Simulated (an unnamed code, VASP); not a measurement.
**One calculation of Si8HO16, two programs**

```
CELL_PARAMETERS angstrom
-4.98600 -4.98600 0.00000
4.98600 -4.98600 0.00000
0.00000 0.00000 6.97700
ATOMIC_POSITIONS crystal
Si 0.20118 0.50000 0.00000
Si 0.00000 0.20118 0.25000
Si 0.79882 0.50000 0.50000
Si 0.00000 0.79882 0.75000
Si 0.70118 0.00000 0.00000
Si 0.50000 0.70118 0.25000
Si 0.29882 0.00000 0.50000
Si 0.50000 0.29882 0.75000
O 0.32876 0.56954 0.17663
O 0.93046 0.32876 0.42663
O 0.67124 0.43046 0.67663
O 0.06953 0.67124 0.92663
O 0.93046 0.67124 0.57337
O 0.67124 0.56954 0.32337
O 0.06953 0.32876 0.07337
O 0.32876 0.43046 0.82337
O 0.82876 0.06953 0.17663
O 0.43046 0.82876 0.42663
O 0.17125 0.93046 0.67663
O 0.56954 0.17125 0.92663
O 0.43046 0.17125 0.57337
O 0.17125 0.06953 0.32337
O 0.56954 0.82876 0.07337
O 0.82876 0.93046 0.82337
H 0.27656 0.99247 0.01101
```

Alike in both runs: task relaxation of the atoms; functional LDA; k mesh 1 × 1 × 1; occupations fermi-dirac, width 0.02 eV; collinear spin.

|  | VASP | unnamed code |
| --- | --- | --- |
| version | VASP 6.6.1 | unnamed code |
| potentials or method | VASP PAW LDA potentials, release 64 (Si, O, H), cutoff 520 eV | scalar-relativistic, plane waves, PAW |
| valence electrons in the cell | 129 | 129 |

```csv
,VASP,unnamed code,unnamed code less VASP
net moment per atom (μB),0.04,0.04,0.000
size of the moment on the site where the two differ most (μB),0.35,0.70,+0.350
```

LDA's correlation is that of Perdew and Zunger in VASP and of Perdew and Wang (1992) in the unnamed code. Site moments also hang on the region over which each program counts them.

How long it took:

- unnamed code: 12 s of wall time on 1 thread of an Arm Neoverse V1, started by `dft run input.yaml --threads 1 --pin off --max-ram 3072MiB --backend cpu --events-out ev --progress --plain --runs-dir out`.

Each time is that of a single run on a host shared with other jobs, which can slow it. The unnamed code's time covers its whole relaxation, of 3 steps. The unnamed code was a development build.
